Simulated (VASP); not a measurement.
# Ir (Fm-3m) in VASP: single point with r2SCAN

Aim: the single point of Ir with r2SCAN.

Program: VASP 6.6.1. These are calculated values, not measurements. Logs are shortened: lines on timing, memory, paths and dates and some standing lists are left out, and cuts for length are marked.

### Step 1. The cell of the first run

It takes space group Fm-3m (No. 225, cubic). Conventional cell: a = 3.844 Å, b = 3.844 Å, c = 3.844 Å, α = 90.00°, β = 90.00°, γ = 90.00°. Ir (site symmetry m-3m) has 12 Ir at 2.72 Å within 3.6 Å.

### Step 2. Single point, r2SCAN

POSCAR reads:

```
Ir
1.0
    0.0000000000      1.9222099075      1.9222099075
    1.9222099075      0.0000000000      1.9222099075
    1.9222099075      1.9222099075      0.0000000000
Ir
1
Direct
    0.0000000000      0.0000000000      0.0000000000
```

INCAR.step1 reads:

```
SYSTEM = Ir
PREC     = Accurate       ! precision mode
ENCUT    = 550            ! plane-wave cutoff, eV
ISMEAR   = 1              ! smearing method
SIGMA    = 0.1            ! smearing width, eV
LREAL    = .False.        ! projectors in reciprocal space
LASPH    = .True.         ! aspherical terms in the spheres
NELM     = 120            ! most SCF steps
NBANDS   = 10             ! bands
GGA      = PE             ! functional
ALGO     = Normal         ! electronic algorithm
EDIFF    = 1E-5           ! SCF threshold, eV
LWAVE    = .True.         ! write WAVECAR
LCHARG   = .False.        ! write CHGCAR
GGA_COMPAT= .False.
```

INCAR.step2 reads:

```
SYSTEM = Ir
PREC     = Accurate       ! precision mode
ENCUT    = 550            ! plane-wave cutoff, eV
EDIFF    = 1E-6           ! SCF threshold, eV
ISMEAR   = 1              ! smearing method
SIGMA    = 0.1            ! smearing width, eV
LREAL    = .False.        ! projectors in reciprocal space
LASPH    = .True.         ! aspherical terms in the spheres
NELM     = 120            ! most SCF steps
ALGO     = Normal         ! electronic algorithm
ISIF     = 2              ! what is computed and relaxed
LWAVE    = .False.        ! write WAVECAR
LCHARG   = .False.        ! write CHGCAR
METAGGA  = R2SCAN         ! meta-GGA
LMIXTAU  = .True.       
NBANDS   = 10             ! bands
ISTART   = 1            
GGA_COMPAT= .False.
```

KPOINTS reads:

```
Automatic mesh
0
Gamma
  10 10 10
  0 0 0
```

Potentials or basis: VASP PAW PBE potentials, release 64 (Ir).

The run is started by

```sh
$ cat potpaw_PBE.64/Ir/POTCAR > POTCAR
$ cp INCAR.step1 INCAR
$ mpirun -np 1 vasp_std > vasp.out
$ cp INCAR.step2 INCAR
$ mpirun -np 1 vasp_std > vasp.out
```

OUTCAR:

```text
SYSTEM = Ir
   PREC = Accurate
   ENCUT = 550
   EDIFF = 1E-6
   ISMEAR = 1
   LREAL = .False.
   LASPH = .True.
   NELM = 120
   ISIF = 2
   METAGGA = R2SCAN
   ISTART = 1

 ion  position               nearest neighbor table
   1  0.000  0.000  0.000-

  LATTYP: Found a face centered cubic cell.
 ALAT       =     3.8444198150

  Lattice vectors:

 A1 = (   0.0000000000,   1.9222099075,   1.9222099075)
 A2 = (   1.9222099075,   0.0000000000,   1.9222099075)
 A3 = (   1.9222099075,   1.9222099075,   0.0000000000)

Analysis of symmetry for initial positions (statically):
=====================================================================
 Subroutine PRICEL returns:
 Original cell was already a primitive cell.

 Routine SETGRP: Setting up the symmetry group for a
 face centered cubic supercell.

 Subroutine GETGRP returns: Found 48 space group operations
 (whereof 48 operations were pure point group operations)
 out of a pool of 48 trial point group operations.

The static configuration has the point symmetry O_h .

Analysis of symmetry for dynamics (positions and initial velocities):
=====================================================================
 Subroutine PRICEL returns:
 Original cell was already a primitive cell.

 Routine SETGRP: Setting up the symmetry group for a
 face centered cubic supercell.

 Subroutine GETGRP returns: Found 48 space group operations
 (whereof 48 operations were pure point group operations)
 out of a pool of 48 trial point group operations.

The dynamic configuration has the point symmetry O_h .

 Subroutine INISYM returns: Found 48 space group operations
 (whereof 48 operations are pure point group operations),
 and found     1 'primitive' translations

----------------------------------------------------------------------------------------

                                     Primitive cell

  volume of cell :      14.2047

  direct lattice vectors                    reciprocal lattice vectors
     0.000000000  1.922209908  1.922209908    -0.260117273  0.260117273  0.260117273
     1.922209908  0.000000000  1.922209908     0.260117273 -0.260117273  0.260117273
     1.922209908  1.922209908  0.000000000     0.260117273  0.260117273 -0.260117273

  length of vectors
     2.718415321  2.718415321  2.718415321     0.450536333  0.450536333  0.450536333

  position of ions in fractional coordinates (direct lattice)
     0.000000000  0.000000000  0.000000000

  ion indices of the primitive-cell ions
   primitive index   ion index
                 1           1

----------------------------------------------------------------------------------------

 KPOINTS: Automatic mesh

Automatic generation of k-mesh.
 Grid dimensions read from file:
 generate k-points for:   10   10   10

 Generating k-lattice:

  Cartesian coordinates                     Fractional coordinates (reciprocal lattice)
    -0.026011727  0.026011727  0.026011727     0.100000000  0.000000000  0.000000000
     0.026011727 -0.026011727  0.026011727     0.000000000  0.100000000  0.000000000
     0.026011727  0.026011727 -0.026011727     0.000000000  0.000000000  0.100000000

  Length of vectors
     0.045053633  0.045053633  0.045053633

  Shift w.r.t. Gamma in fractional coordinates (k-lattice)
     0.000000000  0.000000000  0.000000000

 Subroutine IBZKPT returns following result:
 ===========================================

 Found     47 irreducible k-points:

 Following reciprocal coordinates:
            Coordinates               Weight
  0.000000  0.000000  0.000000      1.000000
  0.100000  0.000000  0.000000      8.000000
  0.200000  0.000000  0.000000      8.000000
  0.300000  0.000000  0.000000      8.000000
  0.400000  0.000000  0.000000      8.000000
  0.500000  0.000000  0.000000      4.000000
[... 16 lines left out ...]
  0.300000  0.300000  0.000000      6.000000
  0.400000  0.300000  0.000000     24.000000
 [... further k-points ...]
   k-points           NKPTS =     47   k-points in BZ     NKDIM =     47   number of bands    NBANDS=     10
   number of dos      NEDOS =    301   number of ions     NIONS =      1
   total plane-waves  NPLWV =  13824
   dimension x,y,z NGX =    24 NGY =   24 NGZ =   24
   dimension x,y,z NGXF=    48 NGYF=   48 NGZF=   48
   ions per type =               1
   NGX,Y,Z   is equivalent  to a cutoff of  14.68, 14.68, 14.68 a.u.
   NGXF,Y,Z  is equivalent  to a cutoff of  29.35, 29.35, 29.35 a.u.
 SYSTEM =  Ir
   PREC   = accura    normal or accurate (medium, high low for compatibility)
   ISTART =      1    job   : 0-new  1-cont  2-samecut
   ICHARG =      0    charge: 1-file 2-atom 10-const
   ISPIN  =      1    spin polarized calculation?
   LNONCOLLINEAR =      F non collinear calculations
   LSORBIT =      F    spin-orbit coupling
   LASPH  =      T    aspherical Exc in radial PAW
   ENCUT  =  550.0 eV  40.42 Ry    6.36 a.u.   5.20  5.20  5.20*2*pi/ulx,y,z
   NELM   =    120;   NELMIN=  2; NELMDL=  0     # of ELM steps
   EDIFF  = 0.1E-05   stopping-criterion for ELM
   LREAL  =      F    real-space projection
   EDIFFG = 0.1E-04   stopping-criterion for IOM
   NSW    =      0    number of steps for IOM
   IBRION =     -1    ionic relax: 0-MD 1-quasi-New 2-CG
   NFREE  =      0    steps in history (QN), initial steepest desc. (CG)
   ISIF   =      2    stress and relaxation
   ISYM   =      2    0-nonsym 1-usesym 2-fastsym
   POTIM  = 0.5000    time-step for ionic-motion
   TEBEG  =    0.0;   TEEND  =   0.0 temperature during run
   PSTRESS=    0.0 pullay stress
   NELECT =       9.0000    total number of electrons
   NUPDOWN=      -1.0000    fix difference up-down
   EMIN   =  10.00;   EMAX   =-10.00  energy-range for DOS
   EFERMI =   0.00;   METHOD = LEGACY
   ISMEAR =     1;   SIGMA  =   0.10  broadening in eV -4-tet -1-fermi 0-gaus
   EFERMI_NEDOS =   21; number of points for ismear=-14 and -15
   IALGO  =     38    algorithm
   IMIX   =      4    mixing-type and parameters
     AMIX     =   0.40;   BMIX     =  1.00
     AMIX_MAG =   1.60;   BMIX_MAG =  1.00
  volume/ion in A,a.u.               =      14.20        95.86
  Fermi-wavevector in a.u.,A,eV,Ry     =   1.406085  2.657115 26.899732  1.977075
  Thomas-Fermi vector in A             =   2.528481
   LORBIT       =      0    0 simple, 1 ext, 2 COOP (PROOUT), +10 PAW based schemes
   METAGGA = R2SCAN    functional components
   LHFCALC =     F    Hartree Fock is set to
   AEXX    =    0.0000 exact exchange contribution
   IVDW    =     0    specifies the selected vdW correction
   LEPSILON=     F    determine dielectric tensor
   LRPA    =     F    only Hartree local field effects (RPA)
 non-spin polarized calculation
 Methfessel and Paxton  Order N= 1 SIGMA  =   0.10
  energy-cutoff  :      550.00
  volume of cell :       14.20
 maximum number of plane-waves:       444
 NGX is ok and might be reduce to    24

 number of electron       9.0000000 magnetization

 Free energy of the ion-electron system (eV)
  ---------------------------------------------------
  ext. energy  EPLUGINS =         0.00000000
  ---------------------------------------------------
  free energy    TOTEN  =       -52.37443716 eV

  energy without entropy =      -52.37422056  energy(sigma->0) =      -52.37436496

 E-fermi :  10.1965     XC(G=0): -15.2974

 val. band max:       10.1370188505   @ k =  -0.4000   0.5000   0.1000
 cond. band min:      10.2053765373   @ k =  -0.3000   0.3000   0.1000
 fundamental gap:      0.0683576868
 Fermi energy:        10.1965448625

 k-point     1 :       0.0000    0.0000    0.0000
  band No.  band energies     occupation
      1      -1.3763      2.00000
      2       6.1330      2.00000
      3       6.1330      2.00000
      4       6.1330      2.00000
      5       8.8185      2.00000
      6       8.8185      2.00000
      7      25.2066      0.00000
      8      31.0598      0.00000
      9      31.0598      0.00000
     10      31.0598      0.00000

 k-point     2 :       0.1000    0.0000    0.0000
  band No.  band energies     occupation
      1      -0.9213      2.00000
      2       5.9026      2.00000
      3       6.3202      2.00000
      4       6.3202      2.00000
      5       8.7101      2.00000
      6       8.7101      2.00000
      7      25.9624      0.00000
      8      29.1453      0.00000
      9      31.7944      0.00000
     10      31.7944      0.00000

 k-point     3 :       0.2000    0.0000    0.0000
  band No.  band energies     occupation
      1       0.2607      2.00000
      2       5.5466      2.00000
      3       6.5942      2.00000
      4       6.5942      2.00000
      5       8.7438      2.00000
      6       8.7438      2.00000
      7      26.1860      0.00000
      8      27.5051      0.00000
      9      33.7598      0.00000
     10      33.7598      0.00000

 k-point     4 :       0.3000    0.0000    0.0000
  band No.  band energies     occupation
      1       1.4115      2.00000
      2       6.0253      2.00000
      3       6.4321      2.00000
      4       6.4321      2.00000
      5       9.5106      2.00000
      6       9.5106      2.00000
      7      23.1301      0.00000
      8      27.0371      0.00000
      9      34.6934      0.00000
     10      34.6934      0.00000
[... 222 lines left out ...]
 k-point    22 :      -0.2000    0.2000    0.0000
  band No.  band energies     occupation
      1       2.4435      2.00000
      2       4.8675      2.00000
      3       6.0677      2.00000
      4       7.5146      2.00000
      5       7.9010      2.00000
      6      11.3934     -0.00000
      7      24.3580      0.00000
      8      27.4380      0.00000
      9      29.8652      0.00000
     10      32.1908      0.00000

 k-point    23 :       0.3000    0.3000    0.0000
  band No.  band energies     occupation
      1       2.2729      2.00000
      2       3.5558      2.00000
      3       7.2450      2.00000
      4       9.0405      2.00000
      5       9.0405      2.00000
      6      10.1333      1.86794
      7      27.2782      0.00000
      8      27.2782      0.00000
      9      28.6149      0.00000
     10      31.7063      0.00000

 k-point    24 :       0.4000    0.3000    0.0000
  band No.  band energies     occupation
      1       2.5730      2.00000
      2       3.3224      2.00000
      3       7.3766      2.00000
      4       9.2294      2.00000
      5      10.8826     -0.00000
      6      10.9945     -0.00000
      7      23.5893      0.00000
      8      25.9126      0.00000
      9      26.8565      0.00000
     10      32.1639      0.00000

 [... further k-points ...]

------------------------ aborting loop because EDIFF is reached ----------------------------------------

  FORCE on cell =-STRESS in cart. coord.  units (eV):
  Direction    XX          YY          ZZ          XY          YZ          ZX
  --------------------------------------------------------------------------------------
  -------------------------------------------------------------------------------------
  Total        0.2203125      0.2203125      0.2203125      0.0000000      0.0000000      0.0000000
  in kB       24.8494747     24.8494747     24.8494747      0.0000000      0.0000000      0.0000000
  external PRESSURE =      24.8494747 kB  Pullay stress =       0.0000000 kB

 VOLUME and BASIS-vectors are now :
 -----------------------------------------------------------------------------
  energy-cutoff  :      550.00
  volume of cell :       14.20
      direct lattice vectors                 reciprocal lattice vectors
     0.000000000  1.922209908  1.922209908    -0.260117273  0.260117273  0.260117273
     1.922209908  0.000000000  1.922209908     0.260117273 -0.260117273  0.260117273
     1.922209908  1.922209908  0.000000000     0.260117273  0.260117273 -0.260117273

 POSITION                                       TOTAL-FORCE (eV/Angst)
 -----------------------------------------------------------------------------------
      0.00000      0.00000      0.00000         0.000000     -0.000000      0.000000
 -----------------------------------------------------------------------------------
    total drift:                               -0.000000      0.000000      0.000000

  FREE ENERGIE OF THE ION-ELECTRON SYSTEM (eV)
  ---------------------------------------------------
  free  energy   TOTEN  =       -52.3744371614 eV

  energy  without entropy=      -52.3742205622  energy(sigma->0) =      -52.37436496
```

It took 23 s on 1 thread of Intel Xeon 8481C, shared host; peak memory 0.15 GiB.

What came out:

- Free energy: -52.3744 eV
- Pressure: 2.5 GPa
- Band gap on the k mesh: zero (an odd number of electrons rules out a gap without spin polarisation)

Caveat: the PAW data sets were made with another functional, which shifts forces and pressure a little; spin-orbit coupling is left out, which moves the levels of the heavy elements.

The gap in the log of VASP goes by the Fermi energy; the results here count the filled bands.